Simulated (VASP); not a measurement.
O, 2 atoms in the cell. The structure is cubic, space group Fd-3m (No. 227). Conventional cell: a = 4.342 Å, b = 4.342 Å, c = 4.342 Å, α = 90.00°, β = 90.00°, γ = 90.00°. Within 2.5 Å of O (site symmetry -43m) lie 4 O at 1.88 Å. 

```yaml
Program: VASP 6.6.1
Task: single point
Functional: revPBE
Dispersion: D4
Potentials_or_basis: VASP PAW PBE potentials, release 64 (O)
Cutoff: 600 eV
k_mesh: 10 × 10 × 10
Occupations: gaussian, width 0.1 eV
Spin: no spin polarisation
Dipole_correction: no
Further_INCAR_settings: ALGO = Normal; EDIFF = 1e-06; NBANDS = 13
```

Potentials or basis: VASP PAW PBE potentials, release 64 (O).

The run is started by

```console
$ cat potpaw_PBE.64/O/POTCAR > POTCAR
$ mpirun -np 1 vasp_std > vasp.out
```

Hardware: 1 thread of Intel(R) Xeon(R) Platinum 8259CL CPU @ 2.50GHz (Skylake/Cascade Lake), on a shared host.

**Question.** How long does it take, and how much memory?

**Answer.** Wall time 23 s on 1 thread of Intel(R) Xeon(R) Platinum 8259CL CPU @ 2.50GHz (Skylake/Cascade Lake), on a shared host, peak memory 0.15 GiB. Counts: scf iterations 10, k points 47.
